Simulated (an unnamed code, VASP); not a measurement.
Cd3HgS4: VASP beside the unnamed code

```xyz
8
Lattice="-2.8918 2.8918 5.7836 2.8918 -2.8918 5.7836 2.8918 2.8918 -5.7836" Properties=species:S:1:pos:R:3 pbc="T T T"
Cd    0.0000    0.0000    0.0000
Cd    2.8918    0.0000    2.8918
Cd    0.0000    2.8918    2.8918
Hg    0.0000    0.0000    5.7836
S     1.4459    1.4459    7.2296
S     1.4459    1.4459    1.4459
S     1.4459   -1.4459    4.3377
S    -1.4459    1.4459    4.3377
```

Alike in both runs: task relaxation of cell and atoms; functional PBE; k mesh 4 × 4 × 4; occupations gaussian, width 0.1 eV; no spin polarisation.

|  | VASP | unnamed code |
| --- | --- | --- |
| version | VASP 6.6.1 | unnamed code |
| potentials or method | VASP PAW PBE potentials, release 64 (Cd, Hg, S) | scalar-relativistic, plane waves, PAW |
| plane-wave cutoff (eV) | 600 | 420 |
| valence electrons in the cell | 72 | 104 |

VASP gave:

```
gap on the k mesh at the Fermi level, each at its own relaxed structure (eV)  : 0.61
relaxed volume (Å³/atom)                                                      : 26.39
relaxed length of the cell vector where the two differ most in proportion (Å) : 7.292
```

Problem. What did the unnamed code give for the same quantities?

Solution. gap on the k mesh at the Fermi level, each at its own relaxed structure (eV): 0.62; relaxed volume (Å³/atom): 26.24; relaxed length of the cell vector where the two differ most in proportion (Å): 7.279.

VASP's potentials hold 72 valence electrons a cell and the unnamed code's 104, so a difference there can come from the potentials and not from the codes.

Spin-orbit coupling is off throughout.

Run times:

|  | VASP | unnamed code |
| --- | --- | --- |
| wall time | not given | 43 s |
| run on | 1 core | 1 thread |
| processor | AMD EPYC 9R45 (Zen 5) | Arm Neoverse V2 |
| launch command | `mpirun -np 1 vasp_std > vasp.out` | `dft run input.yaml --threads 1 --pin off --max-ram 2560MiB --backend cpu --events-out ev --progress --plain --runs-dir out` |

Each time is that of a single run on a host shared with other jobs, which can slow it. The unnamed code's time covers its whole relaxation, of 3 steps. The unnamed code was a development build.
